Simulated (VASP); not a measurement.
Set up this calculation in VASP 6.6.1, as the native input.

```yaml
Task: relaxation of cell and atoms
Functional: PBE
Potentials_or_basis: VASP PAW PBE potentials, release 64 (Hf_pv, Br, F)
Cutoff: 600 eV
k_mesh: 6 × 6 × 8
Occupations: gaussian, width 0.1 eV
Spin: no spin polarisation
Dipole_correction: no
Further_INCAR_settings: ALGO = Fast; EDIFF = 1e-07; IBRION = 2; EDIFFG = -0.01; NSW = 100; ISIF = 3
```

The structure of HfBr2F2 lies in POSCAR:

```
HfBr2F2
1.0
    5.9391961780      0.0000000000      0.0000000000
    0.0000000000      5.9391961780      0.0000000000
    0.0000000000      0.0000000000      5.0983237635
Hf Br F
2 4 4
Direct
    0.0000000000      0.0000000000      0.0000000000
    0.5000000000      0.5000000000      0.0000000000
    0.3193238705      0.8193238705      0.5000000000
    0.8193238705      0.6806761295      0.5000000000
    0.1806761295      0.3193238705      0.5000000000
    0.6806761295      0.1806761295      0.5000000000
    0.3142640364      0.1857359636      0.0000000000
    0.8142640364      0.3142640364      0.0000000000
    0.1857359636      0.6857359636      0.0000000000
    0.6857359636      0.8142640364      0.0000000000
```

The cell was generated, and may not be a known phase.

The input as run:

INCAR

```
PREC = Accurate ; ENCUT = 600
EDIFF = 1E-7 ; ISMEAR = 0
SIGMA = 0.1 ; LREAL = False
LASPH = True ; NELM = 60
ALGO = Fast ; ISIF = 3
LWAVE = False ; LCHARG = False
GGA = PE ; IBRION = 2
NSW = 100 ; EDIFFG = -0.01
```

KPOINTS

```
regular mesh
0
Gamma
  6 6 8
```

Potentials or basis: VASP PAW PBE potentials, release 64 (Hf_pv, Br, F).

Launch:

```sh
$ cat potpaw_PBE.64/Hf_pv/POTCAR potpaw_PBE.64/Br/POTCAR potpaw_PBE.64/F/POTCAR > POTCAR
$ mpirun -np 1 vasp_std > vasp.out
```

It gave:

The relaxed volume is 17.82 Å³/atom. The relaxed cell is a = 5.911 Å, b = 5.911 Å, c = 5.100 Å, α = 90.00°, β = 90.00°, γ = 90.00°, the space group after relaxing (to 0.1 Å) is P4/mbm (No. 127) and the energy gained by relaxing is 0.9 meV/atom. The ionic steps are 8 and the pressure after relaxing is 0.0 GPa. The largest force after relaxing is 0.008 eV/Å and the band gap on the k mesh is zero (bands 38 and 39 overlap by 0.31 eV).

Caveat: spin-orbit coupling is left out, which moves the levels of the heavy elements.

Wall time 62 min on 1 thread of Oxide Virtual Turin-like Processor, with other jobs on the host, peak memory 0.59 GiB.
